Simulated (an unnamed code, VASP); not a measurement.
NaCd4P3: VASP beside the unnamed code

Contents of INCAR:

```
SYSTEM = NaCd4P3
PREC = Accurate
ENCUT = 520
EDIFF = 1E-7
ISMEAR = -1
SIGMA = 0.1
LREAL = .FALSE.
LASPH = .TRUE.
NELM = 80
ALGO = Normal
ISIF = 2
LWAVE = .FALSE.
LCHARG = .FALSE.
GGA = PE
IVDW = 13
NBANDS = 45
```

The input KPOINTS:

```
regular mesh
0
G
  5 5 5
  0 0 0
```

File POSCAR:

```
NaCd4P3
1.0
    2.1516030000      3.7266790000      0.0000000000
   -2.1516030000      3.7266790000      0.0000000000
    0.0000000000     -2.4844530000     10.8454400000
Na Cd P
1 4 3
Direct
    0.5000000000      0.5000000000      0.5000000000
    0.0956800000      0.0956800000      0.2870400000
    0.9043200000      0.9043200000      0.7129600000
    0.2990800000      0.2990800000      0.8972400000
    0.7009200000      0.7009200000      0.1027600000
    0.2205300000      0.2205300000      0.6615900000
    0.7794700000      0.7794700000      0.3384100000
    0.0000000000      0.0000000000      0.0000000000
```

Input for the unnamed code:

```yaml
crystal:
  lattice:
    - [2.151603, 3.726679, 0.0]
    - [-2.151603, 3.726679, 0.0]
    - [0.0, -2.484453, 10.84544]
  atoms:
    - { symbol: Na, position: [0.5, 0.5, 0.5] }
    - { symbol: Cd, position: [0.09568, 0.09568, 0.28704] }
    - { symbol: Cd, position: [0.90432, 0.90432, 0.71296] }
    - { symbol: Cd, position: [0.29908, 0.29908, 0.89724] }
    - { symbol: Cd, position: [0.70092, 0.70092, 0.10276] }
    - { symbol: P, position: [0.22053, 0.22053, 0.66159] }
    - { symbol: P, position: [0.77947, 0.77947, 0.33841] }
    - { symbol: P, position: [0.0, 0.0, 0.0] }
  symmetry: { tolerance: 0.0003 }
kpoints:
  mp_grid: { grid: [5, 5, 5], shift: [0, 0, 0] }
magnetization:
  spin_polarized: false
scf:
  occupations: { method: fermi_dirac }
hamiltonian:
  pseudopotentials: { kind: paw }
  xc: pbe
  dispersion: d4
basis:
  ecutwfc: 420
output:
  forces: true
  stress: true
  eigenvalues: true
```

Alike in both runs: task single point; functional PBE; dispersion D4; k mesh 5 × 5 × 5; no spin polarisation.

|  | VASP | unnamed code |
| --- | --- | --- |
| version | VASP 6.6.1 | unnamed code |
| potentials or method | VASP PAW PBE potentials, release 64 (Na_pv, Cd, P) | PAW plane waves |
| plane-wave cutoff (eV) | 520 | 420 |
| occupations | fermi-dirac, width 0.1 eV | fermi-dirac |
| valence electrons in the cell | 70 | 104 |

|  | VASP | unnamed code | unnamed code less VASP |
| --- | --- | --- | --- |
| gap on the k mesh at the Fermi level (eV) | none | none | - |
| pressure (GPa) | 1.8 | 1.5 | -0.31 |
| traceless stress, the component that is largest in VASP (GPa) | 0.03 | 0.07 | +0.037 |
| rms of the force components (eV/Å) | 0.086 | 0.077 | -0.0096 |

Atom by atom the forces differ by 0.013 eV/Å (rms over components). A gap of «none» marks a metal or a gap that the smearing closes. VASP's potentials hold 70 valence electrons a cell and the unnamed code's 104, so a difference there can come from the potentials and not from the codes. The unnamed code's warnings: structure snapped to symmetry.

Cost of the runs:

- unnamed code: 5.5 s of wall time on 1 thread of an Intel Xeon 6975P-C (Granite Rapids), started by `dft run input.yaml --threads 1 --pin off --max-ram 2560MiB --backend cpu --events-out ev --progress --plain --runs-dir out`.

Each time is that of a single run on a host shared with other jobs, which can slow it. A time includes anything else that the run computed. The unnamed code was a development build.
